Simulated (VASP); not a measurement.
FeO:

```xyz
2
Lattice="-1.6021 1.6021 2.0834 1.6021 -1.6021 2.0834 1.6021 1.6021 -2.0834" Properties=species:S:1:pos:R:3 pbc="T T T"
Fe    0.0000    0.0000    0.0000
O     0.0000    0.0000    2.0834
```

Base run:

* Program: VASP 6.6.1
* Functional: PBEsol
* Potentials or basis: VASP PAW PBE potentials, release 64 (Fe_sv, O)
* Cutoff: 700 eV
* k mesh: 10 × 10 × 10
* Occupations: fermi-dirac, width 0.05 eV
* Spin: collinear spin, ferromagnetic start
* Starting moments: [3.8, 0.0] μB
* Fixed moment: 3.8 μB

Its results: pressure -19.4 GPa; site moments Fe +3.33; O +0.24 μB.

Problem. The run is repeated on the same cell with these changes: fixed moment from 3.8 μB to 3 μB; moments at the start from [3.8, 0.0] to [3.0, 0.0]. What comes out?

Solution. Pressure -26.4 GPa; site moments Fe +2.75; O +0.08 μB.

Caveats: the cell stands under tension; the PAW data sets were made with another functional, which shifts forces and pressure a little; the total moment is fixed, so each spin has its own Fermi level and the state may be an excited one; a cell with one magnetic atom can't hold antiferromagnetic order, which such compounds often take.

Of two timed runs behind this (PBEsol single point; inputs of 2 atoms), the shorter needed 83 s of wall time and the longer 2 min, on one MPI rank of Intel Xeon 6975P-C (Granite Rapids) or Intel Xeon Platinum 8488C (Sapphire Rapids). Launch command: `mpirun -np 1 vasp_std > vasp.out`. The hosts were shared, so the times are rough.
